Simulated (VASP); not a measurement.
ZrO2, 3 atoms in the cell. Symmetry: Fm-3m, No. 225, cubic system. The conventional cell has a = 5.089 Å, b = 5.089 Å, c = 5.089 Å, α = 90.00°, β = 90.00°, γ = 90.00°. Within 2.9 Å of Zr (site symmetry m-3m) lie 8 O at 2.20 Å. Within 2.9 Å of O (site symmetry -43m) lie 4 Zr at 2.20 Å and 6 O at 2.54 Å. 

| Quantity | Value |
| --- | --- |
| Program | VASP 6.6.1 |
| Task | single point |
| Functional | HSE06 |
| Potentials or basis | VASP PAW PBE potentials, release 64 (Zr_sv, O) |
| Cutoff | 520 eV |
| k mesh | 6 × 6 × 6 |
| Occupations | gaussian, width 0.01 eV |
| Spin | no spin polarisation |
| Dipole correction | no |
| Grid for exact exchange (PRECFOCK) | Normal |
| Further INCAR settings | ALGO = Normal; EDIFF = 1e-06; NBANDS = 19 |
| Share of exact exchange | 0.25 |
| Screening parameter | 0.2079 1/Å |

Potentials or basis: VASP PAW PBE potentials, release 64 (Zr_sv, O).

Command:

```sh
$ cat potpaw_PBE.64/Zr_sv/POTCAR potpaw_PBE.64/O/POTCAR > POTCAR
$ cp INCAR.step1 INCAR
$ mpirun -np 1 vasp_std > vasp.out
$ cp INCAR.step2 INCAR
$ mpirun -np 1 vasp_std > vasp.out
```

Hardware: 1 thread of Intel(R) Xeon(R) 6975P-C (Granite Rapids), with other jobs on the host.

**Question.** Estimate the wall time of this run.

**Answer.** It took 37 min on 1 thread of Intel(R) Xeon(R) 6975P-C (Granite Rapids) (shared host), peak memory 0.29 GiB. Counts: k points 16.
